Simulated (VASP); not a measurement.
# Al2O3 (R-3c) in VASP: single point with PBE

Aim: the single point of Al2O3 with PBE.

Everything below comes from runs of VASP 6.6.1. Logs are shortened: lines on timing, memory, paths and dates and some standing lists are left out, and cuts for length are marked.

## (1) The cell of the first run

The structure is trigonal, space group R-3c (No. 167). Conventional cell: a = 4.808 Å, b = 4.808 Å, c = 13.123 Å, α = 90.00°, β = 90.00°, γ = 120.00°. Within 2.5 Å of Al (site symmetry 3) lie 6 O at 1.87 to 1.99 Å. Within 2.9 Å of O (site symmetry 2) lie 4 Al at 1.87 to 1.99 Å and 12 O at 2.55 to 2.90 Å. O (site symmetry 2) has 4 Al at 1.87 to 1.99 Å and 12 O at 2.55 to 2.90 Å within 2.9 Å.

## (2) Single point, PBE

Input file INCAR:

```
SYSTEM = Al2O3
PREC = Accurate
ENCUT = 600
EDIFF = 1E-6
ISMEAR = 0
SIGMA = 0.01
LREAL = Auto
LASPH = .True.
NELM = 120
ALGO = Normal
ISIF = 2
LWAVE = .False.
LCHARG = .True.
GGA = PE
LELF = .True.
LVHAR = .True.
NBANDS = 267
GGA_COMPAT = .False.
```

Input file KPOINTS:

```
regular mesh
0
Gamma
  1 1 2
  0 0 0
```

Input file POSCAR:

```
Al2O3
1.0
   -7.2118252900     12.4912478080     -0.0000000021
  -14.4236505717     -0.0000000010      0.0000000021
   -2.4039417608      1.3879164236      4.3742070950
Al O
36 54
Direct
    0.1173707633      0.1173707633      0.9436631200
    0.0492959033      0.0492959033      0.5563368800
    0.2840374300      0.2840374300      0.4436631200
    0.2159625700      0.2159625700      0.0563368800
    0.1173707633      0.4507040967      0.9436631200
    0.0492959033      0.3826292367      0.5563368800
    0.2840374300      0.6173707633      0.4436631200
    0.2159625700      0.5492959033      0.0563368800
    0.1173707633      0.7840374300      0.9436631200
    0.0492959033      0.7159625700      0.5563368800
    0.2840374300      0.9507040967      0.4436631200
    0.2159625700      0.8826292367      0.0563368800
    0.4507040967      0.1173707633      0.9436631200
    0.3826292367      0.0492959033      0.5563368800
    0.6173707633      0.2840374300      0.4436631200
    0.5492959033      0.2159625700      0.0563368800
    0.4507040967      0.4507040967      0.9436631200
    0.3826292367      0.3826292367      0.5563368800
    0.6173707633      0.6173707633      0.4436631200
    0.5492959033      0.5492959033      0.0563368800
    0.4507040967      0.7840374300      0.9436631200
    0.3826292367      0.7159625700      0.5563368800
    0.6173707633      0.9507040967      0.4436631200
    0.5492959033      0.8826292367      0.0563368800
    0.7840374300      0.1173707633      0.9436631200
    0.7159625700      0.0492959033      0.5563368800
    0.9507040967      0.2840374300      0.4436631200
    0.8826292367      0.2159625700      0.0563368800
    0.7840374300      0.4507040967      0.9436631200
    0.7159625700      0.3826292367      0.5563368800
    0.9507040967      0.6173707633      0.4436631200
    0.8826292367      0.5492959033      0.0563368800
    0.7840374300      0.7840374300      0.9436631200
    0.7159625700      0.7159625700      0.5563368800
    0.9507040967      0.9507040967      0.4436631200
    0.8826292367      0.8826292367      0.0563368800
    0.0833333333      0.1853830467      0.2500000000
    0.1479502867      0.0187163800      0.7500000000
    0.1853830467      0.3146169533      0.2500000000
    0.3146169533      0.0833333333      0.2500000000
    0.0187163800      0.2500000000      0.7500000000
    0.2500000000      0.1479502867      0.7500000000
    0.0833333333      0.5187163800      0.2500000000
    0.1479502867      0.3520497133      0.7500000000
    0.1853830467      0.6479502867      0.2500000000
    0.3146169533      0.4166666667      0.2500000000
    0.0187163800      0.5833333333      0.7500000000
    0.2500000000      0.4812836200      0.7500000000
    0.0833333333      0.8520497133      0.2500000000
    0.1479502867      0.6853830467      0.7500000000
    0.1853830467      0.9812836200      0.2500000000
    0.3146169533      0.7500000000      0.2500000000
    0.0187163800      0.9166666667      0.7500000000
    0.2500000000      0.8146169533      0.7500000000
    0.4166666667      0.1853830467      0.2500000000
    0.4812836200      0.0187163800      0.7500000000
    0.5187163800      0.3146169533      0.2500000000
    0.6479502867      0.0833333333      0.2500000000
    0.3520497133      0.2500000000      0.7500000000
    0.5833333333      0.1479502867      0.7500000000
    0.4166666667      0.5187163800      0.2500000000
    0.4812836200      0.3520497133      0.7500000000
    0.5187163800      0.6479502867      0.2500000000
    0.6479502867      0.4166666667      0.2500000000
    0.3520497133      0.5833333333      0.7500000000
    0.5833333333      0.4812836200      0.7500000000
    0.4166666667      0.8520497133      0.2500000000
    0.4812836200      0.6853830467      0.7500000000
    0.5187163800      0.9812836200      0.2500000000
    0.6479502867      0.7500000000      0.2500000000
    0.3520497133      0.9166666667      0.7500000000
    0.5833333333      0.8146169533      0.7500000000
    0.7500000000      0.1853830467      0.2500000000
    0.8146169533      0.0187163800      0.7500000000
    0.8520497133      0.3146169533      0.2500000000
    0.9812836200      0.0833333333      0.2500000000
    0.6853830467      0.2500000000      0.7500000000
    0.9166666667      0.1479502867      0.7500000000
    0.7500000000      0.5187163800      0.2500000000
    0.8146169533      0.3520497133      0.7500000000
    0.8520497133      0.6479502867      0.2500000000
    0.9812836200      0.4166666667      0.2500000000
    0.6853830467      0.5833333333      0.7500000000
    0.9166666667      0.4812836200      0.7500000000
    0.7500000000      0.8520497133      0.2500000000
    0.8146169533      0.6853830467      0.7500000000
    0.8520497133      0.9812836200      0.2500000000
    0.9812836200      0.7500000000      0.2500000000
    0.6853830467      0.9166666667      0.7500000000
    0.9166666667      0.8146169533      0.7500000000
```

Potentials or basis: VASP PAW PBE potentials, release 64 (Al, O).

The run is started by

```console
$ cat potpaw_PBE.64/Al/POTCAR potpaw_PBE.64/O/POTCAR > POTCAR
$ mpirun -np 1 vasp_std > vasp.out
```

OUTCAR:

```text
SYSTEM = Al2O3
   PREC = Accurate
   ENCUT = 600
   EDIFF = 1E-6
   ISMEAR = 0
   LREAL = Auto
   LASPH = .True.
   NELM = 120
   ISIF = 2
   GGA = PE

 ion  position               nearest neighbor table
   1  0.117  0.117  0.944-  38 1.87  41 1.87  42 1.87  76 1.99  51 1.99  37 1.99   2 2.68  28 2.82
                            12 2.82   4 2.82   2 3.25  14 3.25   6 3.25
   2  0.049  0.049  0.556-  38 1.87  78 1.87  53 1.87  37 1.99  51 1.99  76 1.99   1 2.68  11 2.82
                            27 2.82  35 2.82   1 3.25  25 3.25   9 3.25
   3  0.284  0.284  0.444-  39 1.87  55 1.87  46 1.87  42 1.99  44 1.99  59 1.99   4 2.68   6 2.82
                            14 2.82  18 2.82   4 3.25  16 3.25   8 3.25
   4  0.216  0.216  0.056-  39 1.87  40 1.87  37 1.87  59 1.99  44 1.99  42 1.99   3 2.68  13 2.82
                             5 2.82   1 2.82   3 3.25  27 3.25  11 3.25
   5  0.117  0.451  0.944-  44 1.87  47 1.87  48 1.87  82 1.99  39 1.99  43 1.99   6 2.68  32 2.82
                             4 2.82   8 2.82   6 3.25  10 3.25  18 3.25
   6  0.049  0.383  0.556-  44 1.87  84 1.87  41 1.87  43 1.99  39 1.99  82 1.99   5 2.68  31 2.82
                             3 2.82  27 2.82   5 3.25  29 3.25   1 3.25
   7  0.284  0.617  0.444-  45 1.87  61 1.87  52 1.87  48 1.99  50 1.99  65 1.99   8 2.68  18 2.82
                            10 2.82  22 2.82   8 3.25  20 3.25  12 3.25
   8  0.216  0.549  0.056-  45 1.87  46 1.87  43 1.87  65 1.99  50 1.99  48 1.99   7 2.68  17 2.82
                             9 2.82   5 2.82   7 3.25  31 3.25   3 3.25
   9  0.117  0.784  0.944-  50 1.87  53 1.87  54 1.87  88 1.99  45 1.99  49 1.99  10 2.68  36 2.82
[... 107 lines left out ...]
  89  0.685  0.917  0.750-  33 1.87  26 1.87  24 1.99  23 1.99
  90  0.917  0.815  0.750-  10 1.87  33 1.87  35 1.99  36 1.99

  LATTYP: Found a base centered monoclinic cell.
 ALAT       =    21.3094322460
 B/A-ratio  =     0.6768669574
 C/A-ratio  =     0.2431144463
 COS(beta)  =    -0.1419373685

  Lattice vectors:

 A1 = (   4.8078835292, -11.1033313844,   4.3742070971)
 A2 = (  12.0197088109,   1.3879164246,   4.3742070929)
 A3 = (  -2.4039417608,   1.3879164236,   4.3742070950)

Analysis of symmetry for initial positions (statically):
=====================================================================
 Subroutine PRICEL returns following result:

  LATTYP: Found a trigonal (rhomboedric) cell.
 ALAT       =     5.1806308208
 COS(alpha) =     0.5693617619

  Lattice vectors:

 A1 = (   0.0000000023,  -2.7758328453,   4.3742070957)
 A2 = (   2.4039417626,   1.3879164239,   4.3742070943)
 A3 = (  -2.4039417608,   1.3879164236,   4.3742070950)

   9 primitive cells build up your supercell.

 Routine SETGRP: Setting up the symmetry group for a
 base centered monoclinic supercell.

 Subroutine GETGRP returns: Found  4 space group operations
[... 140 lines left out ...]
   IALGO  =     38    algorithm
   IMIX   =      4    mixing-type and parameters
     AMIX     =   0.40;   BMIX     =  1.00
     AMIX_MAG =   1.60;   BMIX_MAG =  1.00
  volume/ion in A,a.u.               =       8.76        59.09
  Fermi-wavevector in a.u.,A,eV,Ry     =   1.339808  2.531870 24.423627  1.795086
  Thomas-Fermi vector in A             =   2.468171
   LORBIT       =      0    0 simple, 1 ext, 2 COOP (PROOUT), +10 PAW based schemes
   GGA     = PE    functional components
   LHFCALC =     F    Hartree Fock is set to
   AEXX    =    0.0000 exact exchange contribution
   IVDW    =     0    specifies the selected vdW correction
   LEPSILON=     F    determine dielectric tensor
   LRPA    =     F    only Hartree local field effects (RPA)
 non-spin polarized calculation
 Gauss-broadening in eV      SIGMA  =   0.01
  energy-cutoff  :      600.00
  volume of cell :      788.10
 maximum number of plane-waves:     26375
 NGX is ok and might be reduce to   120
   NGX = 57   NGY = 57   NGZ = 21

 number of electron     431.9999990 magnetization

 Free energy of the ion-electron system (eV)
  ---------------------------------------------------
  ext. energy  EPLUGINS =         0.00000000
  ---------------------------------------------------
  free energy    TOTEN  =      -673.43393036 eV

  energy without entropy =     -673.43393036  energy(sigma->0) =     -673.43393036

 E-fermi :   5.8530     XC(G=0): -11.5394

 val. band max:        5.8014151653   @ k =   0.0000   0.0000   0.0000
 cond. band min:      11.6562687401   @ k =   0.0000   0.0000   0.0000
 fundamental gap:      5.8548535748
 Fermi energy:         5.8530315721

 k-point     1 :       0.0000    0.0000    0.0000
  band No.  band energies     occupation
      1     -13.2134      2.00000
      2     -12.6849      2.00000
      3     -12.6849      2.00000
      4     -12.6849      2.00000
      5     -12.6849      2.00000
      6     -12.5599      2.00000
[... 220 lines left out ...]
    227      14.9663      0.00000
    228      14.9663      0.00000

 k-point     2 :       0.0000    0.0000    0.5000
  band No.  band energies     occupation
      1     -12.4464      2.00000
      2     -12.4464      2.00000
      3     -12.2577      2.00000
      4     -12.2577      2.00000
      5     -12.2323      2.00000
      6     -12.2323      2.00000
[... 220 lines left out ...]
    227      14.9117      0.00000
    228      14.9117      0.00000
 [bands above 228 left out]

------------------------ aborting loop because EDIFF is reached ----------------------------------------

  FORCE on cell =-STRESS in cart. coord.  units (eV):
  Direction    XX          YY          ZZ          XY          YZ          ZX
  --------------------------------------------------------------------------------------
  -------------------------------------------------------------------------------------
  Total       -2.0532815     -1.8900691     -2.3941035      0.1413461     -0.0684028      0.1184772
  in kB       -4.1742526     -3.8424472     -4.8671322      0.2873519     -0.1390606      0.2408601
  external PRESSURE =      -4.2946107 kB  Pullay stress =       0.0000000 kB

 VOLUME and BASIS-vectors are now :
 -----------------------------------------------------------------------------
  energy-cutoff  :      600.00
  volume of cell :      788.10
      direct lattice vectors                 reciprocal lattice vectors
    -7.211825290 12.491247808 -0.000000002    -0.000000000  0.080056053 -0.025401429
   -14.423650572 -0.000000001  0.000000002    -0.069330576 -0.040028027 -0.025401429
    -2.403941761  1.387916424  4.374207095     0.000000000  0.000000000  0.228612861

 POSITION                                       TOTAL-FORCE (eV/Angst)
 -----------------------------------------------------------------------------------
     -4.80788      2.77583      4.12778         0.004644     -0.001461     -0.014742
     -2.40394      1.38792      2.43353        -0.003588      0.003291      0.014742
     -7.21183      4.16375      1.94067         0.003588     -0.003291     -0.014742
     -4.80788      2.77583      0.24643        -0.004644      0.001461      0.014742
     -9.61577      2.77583      4.12778         0.004644     -0.001461     -0.014742
     -7.21183      1.38792      2.43353        -0.003588      0.003291      0.014742
[... 82 lines left out ...]
    -19.96750      9.60223      3.28066        -0.001691     -0.001598      0.000160
    -20.16355     12.49125      3.28066        -0.000539     -0.002263     -0.000160
 -----------------------------------------------------------------------------------
    total drift:                                0.000057     -0.000003      0.000000

  FREE ENERGIE OF THE ION-ELECTRON SYSTEM (eV)
  ---------------------------------------------------
  free  energy   TOTEN  =      -673.4339303572 eV

  energy  without entropy=     -673.4339303572  energy(sigma->0) =     -673.43393036
```

It took 50 min on 1 thread of Intel Xeon 8259CL, shared host; peak memory 1.2 GiB.

Results:

| Quantity | Value |
| --- | --- |
| Free energy | -673.4339 eV |
| Pressure | -0.4 GPa |
| Largest force | 0.025 eV/Å |
| Band gap on the k mesh | 5.85 eV |

Forces in eV/Å, atoms in the order of the input:
```
Al   0.005 -0.001 -0.015
Al  -0.004  0.003  0.015
Al   0.004 -0.003 -0.015
Al  -0.005  0.001  0.015
Al   0.005 -0.001 -0.015
Al  -0.004  0.003  0.015
Al   0.004 -0.003 -0.015
Al  -0.005  0.001  0.015
Al   0.005 -0.001 -0.015
Al  -0.004  0.003  0.015
Al   0.004 -0.003 -0.015
Al  -0.005  0.001  0.015
Al   0.005 -0.001 -0.015
Al  -0.004  0.003  0.015
Al   0.004 -0.003 -0.015
Al  -0.005  0.001  0.015
Al   0.005 -0.001 -0.015
Al  -0.004  0.003  0.015
Al   0.004 -0.003 -0.015
Al  -0.005  0.001  0.015
Al   0.005 -0.001 -0.015
Al  -0.004  0.003  0.015
Al   0.004 -0.003 -0.015
Al  -0.005  0.001  0.015
Al   0.005 -0.001 -0.015
Al  -0.004  0.003  0.015
Al   0.004 -0.003 -0.015
Al  -0.005  0.001  0.015
Al   0.005 -0.001 -0.015
Al  -0.004  0.003  0.015
Al   0.004 -0.003 -0.015
Al  -0.005  0.001  0.015
Al   0.005 -0.001 -0.015
Al  -0.004  0.003  0.015
Al   0.004 -0.003 -0.015
Al  -0.005  0.001  0.015
O    0.001  0.002  0.000
O   -0.012 -0.021  0.000
O    0.012  0.021  0.000
O    0.002  0.002  0.000
O   -0.002 -0.002  0.000
O   -0.001 -0.002  0.000
O    0.001  0.002  0.000
O   -0.012 -0.021  0.000
O    0.012  0.021  0.000
O    0.002  0.002  0.000
O   -0.002 -0.002  0.000
O   -0.001 -0.002  0.000
O    0.001  0.002  0.000
O   -0.012 -0.021  0.000
O    0.012  0.021  0.000
O    0.002  0.002  0.000
O   -0.002 -0.002  0.000
O   -0.001 -0.002  0.000
O    0.001  0.002  0.000
O   -0.012 -0.021  0.000
O    0.012  0.021  0.000
O    0.002  0.002  0.000
O   -0.002 -0.002  0.000
O   -0.001 -0.002  0.000
O    0.001  0.002  0.000
O   -0.012 -0.021  0.000
O    0.012  0.021  0.000
O    0.002  0.002  0.000
O   -0.002 -0.002  0.000
O   -0.001 -0.002  0.000
O    0.001  0.002  0.000
O   -0.012 -0.021  0.000
O    0.012  0.021  0.000
O    0.002  0.002  0.000
O   -0.002 -0.002  0.000
O   -0.001 -0.002  0.000
O    0.001  0.002  0.000
O   -0.012 -0.021  0.000
O    0.012  0.021  0.000
O    0.002  0.002  0.000
O   -0.002 -0.002  0.000
O   -0.001 -0.002  0.000
O    0.001  0.002  0.000
O   -0.012 -0.021  0.000
O    0.012  0.021  0.000
O    0.002  0.002  0.000
O   -0.002 -0.002  0.000
O   -0.001 -0.002  0.000
O    0.001  0.002  0.000
O   -0.012 -0.021  0.000
O    0.012  0.021  0.000
O    0.002  0.002  0.000
O   -0.002 -0.002  0.000
O   -0.001 -0.002  0.000
```

Caveat: the k points lie up to 0.72 Å⁻¹ apart.
